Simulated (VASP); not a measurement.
# SmTa3Cl2 (Cmmm) in VASP: single point with PBE

Aim: the single point of SmTa3Cl2 with PBE.

Everything below comes from runs of VASP 6.6.1. Logs are shortened: lines on timing, memory, paths and dates and some standing lists are left out, and cuts for length are marked.

### 1 The cell of the first run

It takes space group Cmmm (No. 65, orthorhombic). Conventional cell: a = 6.102 Å, b = 8.729 Å, c = 4.965 Å, α = 90.00°, β = 90.00°, γ = 90.00°. Sm (site symmetry mmm) has 10 Ta at 3.09 to 3.93 Å and 4 Cl at 3.09 Å within 4.1 Å. Within 3.4 Å of Ta (site symmetry m2m) lie 3 Ta at 2.56 to 2.79 Å and 2 Cl at 2.78 Å and 3 Sm at 3.09 to 3.31 Å. Within 3.3 Å of Ta (site symmetry mmm) lie 2 Cl at 2.52 Å and 4 Ta at 2.79 Å. Within 3.3 Å of Cl (site symmetry m2m) lie 3 Ta at 2.52 to 2.78 Å and 2 Sm at 3.09 Å and 2 Cl at 3.13 Å.

The cell was built from a structure type or drawn by symmetry, and may not be a known phase.

### 2 Single point, PBE

INCAR reads:

```
SYSTEM = SmTa3Cl2
PREC = Accurate ; ENCUT = 500
EDIFF = 1E-6 ; ISMEAR = 0
SIGMA = 0.2 ; LREAL = .False.
LASPH = .True. ; NELM = 200
ALGO = Normal ; ISIF = 2
LWAVE = .False. ; LCHARG = .True.
GGA = PE ; LELF = .True.
LVHAR = .True. ; NBANDS = 38
GGA_COMPAT = .False. ; LMAXMIX = 6
```

KPOINTS reads:

```
Automatic mesh
0
Gamma
  4 4 2
  0 0 0
```

POSCAR reads:

```
SmTa3Cl2
1.0
    3.0511921817     -4.3644853126      0.0000000000
    3.0511921817      4.3644853126      0.0000000000
    0.0000000000      0.0000000000      4.9648501620
Sm Ta Cl
1 3 2
Direct
    0.5000000000      0.5000000000      0.0000000000
    0.8534802947      0.1465197053      0.0000000000
    0.1465197053      0.8534802947      0.0000000000
    0.0000000000      0.0000000000      0.5000000000
    0.2891276151      0.7108723849      0.5000000000
    0.7108723849      0.2891276151      0.5000000000
```

Potentials or basis: VASP PAW PBE potentials, release 64 (Sm_3, Ta_pv, Cl), 4f in core.

The run is started by

```
cat potpaw_PBE.64/Sm_3/POTCAR potpaw_PBE.64/Ta_pv/POTCAR potpaw_PBE.64/Cl/POTCAR > POTCAR
mpirun -np 1 vasp_std > vasp.out
```

OUTCAR:

```text
SYSTEM = SmTa3Cl2
   PREC = Accurate
   ENCUT = 500
   EDIFF = 1E-6
   ISMEAR = 0
   LREAL = .False.
   LASPH = .True.
   NELM = 200
   ISIF = 2
   GGA = PE

 ion  position               nearest neighbor table
   1  0.500  0.500  0.000-   2 3.09   3 3.09   5 3.09   6 3.09   5 3.09   6 3.09   3 3.31   2 3.31
                             3 3.31   2 3.31
   2  0.853  0.147  0.000-   3 2.56   6 2.78   6 2.78   4 2.79   4 2.79   1 3.09   1 3.31   1 3.31
                             3 3.55   3 3.55
   3  0.147  0.853  0.000-   2 2.56   5 2.78   5 2.78   4 2.79   4 2.79   1 3.09   1 3.31   1 3.31
                             2 3.55   2 3.55
   4  0.000  0.000  0.500-   5 2.52   6 2.52   2 2.79   3 2.79   2 2.79   3 2.79
   5  0.289  0.711  0.500-   4 2.52   3 2.78   3 2.78   1 3.09   1 3.09
   6  0.711  0.289  0.500-   4 2.52   2 2.78   2 2.78   1 3.09   1 3.09

  LATTYP: Found a base centered orthorhombic cell.
 ALAT       =     6.1023843634
 B/A-ratio  =     1.4304196697
 C/A-ratio  =     0.8135918465

  Lattice vectors:

 A1 = (   3.0511921817,  -4.3644853126,   0.0000000000)
 A2 = (   3.0511921817,   4.3644853126,   0.0000000000)
 A3 = (   0.0000000000,   0.0000000000,   4.9648501620)

Analysis of symmetry for initial positions (statically):
=====================================================================
 Subroutine PRICEL returns:
 Original cell was already a primitive cell.

 Routine SETGRP: Setting up the symmetry group for a
 base centered orthorhombic supercell.

 Subroutine GETGRP returns: Found  8 space group operations
 (whereof  8 operations were pure point group operations)
 out of a pool of  8 trial point group operations.

The static configuration has the point symmetry D_2h.

Analysis of symmetry for dynamics (positions and initial velocities):
=====================================================================
 Subroutine PRICEL returns:
 Original cell was already a primitive cell.

 Routine SETGRP: Setting up the symmetry group for a
 base centered orthorhombic supercell.

 Subroutine GETGRP returns: Found  8 space group operations
 (whereof  8 operations were pure point group operations)
 out of a pool of  8 trial point group operations.

The dynamic configuration has the point symmetry D_2h.

 Subroutine INISYM returns: Found  8 space group operations
 (whereof  8 operations are pure point group operations),
 and found     1 'primitive' translations

----------------------------------------------------------------------------------------

                                     Primitive cell

  volume of cell :     132.2327

  direct lattice vectors                    reciprocal lattice vectors
     3.051192182 -4.364485313  0.000000000     0.163870373 -0.114561045  0.000000000
     3.051192182  4.364485313  0.000000000     0.163870373  0.114561045  0.000000000
     0.000000000  0.000000000  4.964850162     0.000000000  0.000000000  0.201415948

  length of vectors
     5.325270488  5.325270488  4.964850162     0.199944323  0.199944323  0.201415948

  position of ions in fractional coordinates (direct lattice)
     0.500000000  0.500000000  0.000000000
     0.853480295  0.146519705  0.000000000
     0.146519705  0.853480295  0.000000000
     0.000000000  0.000000000  0.500000000
     0.289127615  0.710872385  0.500000000
     0.710872385  0.289127615  0.500000000

  ion indices of the primitive-cell ions
   primitive index   ion index
                 1           1
                 2           2
                 3           3
                 4           4
                 5           5
                 6           6

----------------------------------------------------------------------------------------

 KPOINTS: Automatic mesh

Automatic generation of k-mesh.
 Grid dimensions read from file:
 generate k-points for:    4    4    2

 Generating k-lattice:

  Cartesian coordinates                     Fractional coordinates (reciprocal lattice)
     0.040967593 -0.028640261  0.000000000     0.250000000  0.000000000  0.000000000
     0.040967593  0.028640261  0.000000000     0.000000000  0.250000000  0.000000000
     0.000000000  0.000000000  0.100707974     0.000000000  0.000000000  0.500000000

  Length of vectors
     0.049986081  0.049986081  0.100707974

  Shift w.r.t. Gamma in fractional coordinates (k-lattice)
     0.000000000  0.000000000  0.000000000

 Subroutine IBZKPT returns following result:
 ===========================================

 Found     14 irreducible k-points:

 Following reciprocal coordinates:
            Coordinates               Weight
  0.000000  0.000000  0.000000      1.000000
  0.250000 -0.000000  0.000000      4.000000
  0.500000 -0.000000  0.000000      2.000000
  0.250000  0.250000  0.000000      2.000000
  0.500000  0.250000  0.000000      4.000000
 -0.250000  0.250000  0.000000      2.000000
  0.500000  0.500000  0.000000      1.000000
  0.000000  0.000000  0.500000      1.000000
  0.250000 -0.000000  0.500000      4.000000
  0.500000 -0.000000  0.500000      2.000000
  0.250000  0.250000  0.500000      2.000000
  0.500000  0.250000  0.500000      4.000000
 -0.250000  0.250000  0.500000      2.000000
  0.500000  0.500000  0.500000      1.000000
   k-points           NKPTS =     14   k-points in BZ     NKDIM =     14   number of bands    NBANDS=     38
   number of dos      NEDOS =    301   number of ions     NIONS =      6
   total plane-waves  NPLWV =  57600
   dimension x,y,z NGX =    40 NGY =   40 NGZ =   36
   dimension x,y,z NGXF=    80 NGYF=   80 NGZF=   72
   ions per type =               1   3   2
   NGX,Y,Z   is equivalent  to a cutoff of  12.49, 12.49, 12.05 a.u.
   NGXF,Y,Z  is equivalent  to a cutoff of  24.97, 24.97, 24.11 a.u.
 SYSTEM =  SmTa3Cl2
   PREC   = accura    normal or accurate (medium, high low for compatibility)
   ISTART =      0    job   : 0-new  1-cont  2-samecut
   ICHARG =      2    charge: 1-file 2-atom 10-const
   ISPIN  =      1    spin polarized calculation?
   LNONCOLLINEAR =      F non collinear calculations
   LSORBIT =      F    spin-orbit coupling
   LASPH  =      T    aspherical Exc in radial PAW
   ENCUT  =  500.0 eV  36.75 Ry    6.06 a.u.   9.71  9.71  9.05*2*pi/ulx,y,z
   NELM   =    200;   NELMIN=  2; NELMDL= -5     # of ELM steps
   EDIFF  = 0.1E-05   stopping-criterion for ELM
   LREAL  =      F    real-space projection
   EDIFFG = 0.1E-04   stopping-criterion for IOM
   NSW    =      0    number of steps for IOM
   IBRION =     -1    ionic relax: 0-MD 1-quasi-New 2-CG
   NFREE  =      0    steps in history (QN), initial steepest desc. (CG)
   ISIF   =      2    stress and relaxation
   ISYM   =      2    0-nonsym 1-usesym 2-fastsym
   POTIM  = 0.5000    time-step for ionic-motion
   TEBEG  =    0.0;   TEEND  =   0.0 temperature during run
   PSTRESS=    0.0 pullay stress
   NELECT =      58.0000    total number of electrons
   NUPDOWN=      -1.0000    fix difference up-down
   EMIN   =  10.00;   EMAX   =-10.00  energy-range for DOS
   EFERMI =   0.00;   METHOD = LEGACY
   ISMEAR =     0;   SIGMA  =   0.20  broadening in eV -4-tet -1-fermi 0-gaus
   EFERMI_NEDOS =   21; number of points for ismear=-14 and -15
   IALGO  =     38    algorithm
   IMIX   =      4    mixing-type and parameters
     AMIX     =   0.40;   BMIX     =  1.00
     AMIX_MAG =   1.60;   BMIX_MAG =  1.00
  volume/ion in A,a.u.               =      22.04       148.73
  Fermi-wavevector in a.u.,A,eV,Ry     =   1.243859  2.350553 21.050742  1.547186
  Thomas-Fermi vector in A             =   2.378152
   LORBIT       =      0    0 simple, 1 ext, 2 COOP (PROOUT), +10 PAW based schemes
   GGA     = PE    functional components
   LHFCALC =     F    Hartree Fock is set to
   AEXX    =    0.0000 exact exchange contribution
   IVDW    =     0    specifies the selected vdW correction
   LEPSILON=     F    determine dielectric tensor
   LRPA    =     F    only Hartree local field effects (RPA)
 non-spin polarized calculation
 Gauss-broadening in eV      SIGMA  =   0.20
  energy-cutoff  :      500.00
  volume of cell :      132.23
 maximum number of plane-waves:      3376
 NGX is ok and might be reduce to    40
   NGX = 19   NGY = 19   NGZ = 19

 number of electron      58.0000002 magnetization

 Free energy of the ion-electron system (eV)
  ---------------------------------------------------
  ext. energy  EPLUGINS =         0.00000000
  ---------------------------------------------------
  free energy    TOTEN  =       -41.75078607 eV

  energy without entropy =      -41.62270401  energy(sigma->0) =      -41.68674504

 E-fermi :   4.9870     XC(G=0): -10.7985

 val. band max:        4.9818070752   @ k =   0.2500   0.2500   0.5000
 cond. band min:       5.0969069132   @ k =  -0.2500   0.2500   0.5000
 fundamental gap:      0.1150998380
 Fermi energy:         4.9870235112

 k-point     1 :       0.0000    0.0000    0.0000
  band No.  band energies     occupation
      1     -36.0681      2.00000
      2     -29.8654      2.00000
      3     -29.7411      2.00000
      4     -29.7201      2.00000
      5     -29.6721      2.00000
      6     -29.3798      2.00000
[... 30 lines left out ...]
     37       7.8376      0.00000
     38       8.2325      0.00000

 k-point     2 :       0.2500   -0.0000    0.0000
  band No.  band energies     occupation
      1     -36.0686      2.00000
      2     -29.8639      2.00000
      3     -29.7417      2.00000
      4     -29.7205      2.00000
      5     -29.6698      2.00000
      6     -29.3819      2.00000
[... 30 lines left out ...]
     37       7.6512      0.00000
     38       8.3023      0.00000

 k-point     3 :       0.5000   -0.0000    0.0000
  band No.  band energies     occupation
      1     -36.0691      2.00000
      2     -29.8624      2.00000
      3     -29.7422      2.00000
      4     -29.7209      2.00000
      5     -29.6677      2.00000
      6     -29.3840      2.00000
[... 30 lines left out ...]
     37       7.9611      0.00000
[... 371 lines left out ...]
 k-point    13 :      -0.2500    0.2500    0.5000
  band No.  band energies     occupation
      1     -36.0681      2.00000
      2     -29.9028      2.00000
      3     -29.7987      2.00000
      4     -29.7284      2.00000
      5     -29.5126      2.00000
      6     -29.3502      2.00000
[... 30 lines left out ...]
     37       7.8896      0.00000
     38       7.9069      0.00000

 k-point    14 :       0.5000    0.5000    0.5000
  band No.  band energies     occupation
      1     -36.0688      2.00000
      2     -29.9052      2.00000
      3     -29.7878      2.00000
      4     -29.7286      2.00000
      5     -29.5082      2.00000
      6     -29.3745      2.00000
[... 30 lines left out ...]
     37       8.2017      0.00000
     38       8.2031      0.00000

------------------------ aborting loop because EDIFF is reached ----------------------------------------

  FORCE on cell =-STRESS in cart. coord.  units (eV):
  Direction    XX          YY          ZZ          XY          YZ          ZX
  --------------------------------------------------------------------------------------
  -------------------------------------------------------------------------------------
  Total        0.2201518     -0.2202152     -0.3815809     -0.0000000      0.0000000      0.0000000
  in kB        2.6674362     -2.6682048     -4.6233680     -0.0000000      0.0000000      0.0000000
  external PRESSURE =      -1.5413788 kB  Pullay stress =       0.0000000 kB

 VOLUME and BASIS-vectors are now :
 -----------------------------------------------------------------------------
  energy-cutoff  :      500.00
  volume of cell :      132.23
      direct lattice vectors                 reciprocal lattice vectors
     3.051192182 -4.364485313  0.000000000     0.163870373 -0.114561045  0.000000000
     3.051192182  4.364485313  0.000000000     0.163870373  0.114561045  0.000000000
     0.000000000  0.000000000  4.964850162     0.000000000  0.000000000  0.201415948

 POSITION                                       TOTAL-FORCE (eV/Angst)
 -----------------------------------------------------------------------------------
      3.05119      0.00000      0.00000         0.000000      0.000000      0.000000
      3.05119     -3.08552      0.00000         0.000000     -0.031663      0.000000
      3.05119      3.08552      0.00000         0.000000      0.031663     -0.000000
      0.00000      0.00000      2.48243         0.000000     -0.000000      0.000000
      3.05119      1.84070      2.48243         0.000000      0.037114     -0.000000
      3.05119     -1.84070      2.48243         0.000000     -0.037114      0.000000
 -----------------------------------------------------------------------------------
    total drift:                               -0.000000     -0.000000      0.000000

  FREE ENERGIE OF THE ION-ELECTRON SYSTEM (eV)
  ---------------------------------------------------
  free  energy   TOTEN  =       -41.7507860673 eV

  energy  without entropy=      -41.6227040064  energy(sigma->0) =      -41.68674504
```

Run time: 76 s. Hardware: 1 thread of Intel Xeon 6975P-C (Granite Rapids), shared host; peak memory 0.26 GiB.

Results:

```
Free energy            : -41.7508 eV
Pressure               : -0.2 GPa
Largest force          : 0.037 eV/Å
Band gap on the k mesh : zero (bands 29 and 30 overlap by 0.47 eV)
```

Forces on the atoms (eV/Å):
```
Sm   0.000  0.000  0.000
Ta   0.000 -0.032  0.000
Ta   0.000  0.032  0.000
Ta   0.000  0.000  0.000
Cl   0.000  0.037  0.000
Cl   0.000 -0.037  0.000
```

Stress tensor (GPa, compression positive):
```
 0.27  0.00  0.00
 0.00 -0.27  0.00
 0.00  0.00 -0.46
```

Caveat: the k points lie up to 0.63 Å⁻¹ apart; spin-orbit coupling is left out, which moves the levels of the heavy elements; the 4f electrons are frozen in the core, so they carry no moment and show no levels; the run has no spin polarisation. With open d or f shells a metallic result of PBE can be an artefact of self-interaction; +U or a hybrid may open a gap.
